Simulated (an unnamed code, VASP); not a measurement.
## One calculation of Sb, two programs

Contents of INCAR:

```
ALGO = Normal ; EDIFF = 1E-6
ENCUT = 520 ; GGA = PE
ISIF = 2 ; ISMEAR = 0
LASPH = T ; LCHARG = F
LREAL = F ; LWAVE = F
NBANDS = 12 ; NELM = 60
PREC = Accurate ; SIGMA = 0.15
```

Contents of KPOINTS:

```
k-points
0
Gamma
  12 12 12
```

POSCAR

```
Sb
1.0
    2.1506003320      1.2416496806      3.7440000000
   -2.1506003320      1.2416496806      3.7440000000
    0.0000000000     -2.4832993611      3.7440000000
Sb
2
Direct
    0.3381431499      0.2395046297      0.2034004255
    0.7663600000      0.7663600000      0.7663600000
```

Input for the unnamed code:

```yaml
crystal:
  lattice:
    - [2.150600332, 1.2416496806, 3.744]
    - [-2.150600332, 1.2416496806, 3.744]
    - [0.0, -2.4832993611, 3.744]
  atoms:
    - { symbol: Sb, position: [0.3381431499, 0.2395046297, 0.2034004255] }
    - { symbol: Sb, position: [0.76636, 0.76636, 0.76636] }
basis:
  ecutwfc: 420
kpoints:
  mp_grid: { grid: [12, 12, 12] }
hamiltonian:
  xc: pbe
scf:
  occupations: { method: gaussian, width: 0.15 }
output:
  forces: true
  stress: true
  eigenvalues: true
```

Alike in both runs: task single point; functional PBE; k mesh 12 × 12 × 12; occupations gaussian, width 0.15 eV; no spin polarisation.

|  | VASP | unnamed code |
| --- | --- | --- |
| version | VASP 6.6.1 | unnamed code |
| potentials or method | VASP PAW PBE potentials, release 64 (Sb) | scalar-relativistic, plane waves, PAW |
| plane-wave cutoff (eV) | 520 | 420 |
| valence electrons in the cell | 10 | 30 |

```tsv
	VASP	unnamed code	unnamed code less VASP
gap on the k mesh at the Fermi level (eV)	none	none	-
pressure (GPa)	1.9	1.9	-0.04
traceless stress, the component that is largest in VASP (GPa)	-1.99	-2.02	-0.036
rms of the force components (eV/Å)	0.181	0.163	-0.0178
```

Atom by atom the forces differ by 0.018 eV/Å (rms over components). A gap of «none» marks a metal or a gap that the smearing closes. With one functional, cell and mesh, what is left measures potentials, basis and numerics. VASP's potentials hold 10 valence electrons a cell and the unnamed code's 30, so a difference there can come from the potentials and not from the codes.

Neither program's run includes spin-orbit coupling.

Time and hardware:

- unnamed code: 40 s of wall time on 1 thread of an Arm Neoverse V2, started by `dft run input.yaml --threads 1 --pin off --max-ram 2560MiB --backend cpu --events-out ev --progress --plain --runs-dir out`.

Each run was timed once on a host shared with other jobs, which can slow it. A time includes anything else that the run computed. The unnamed code was a development build.
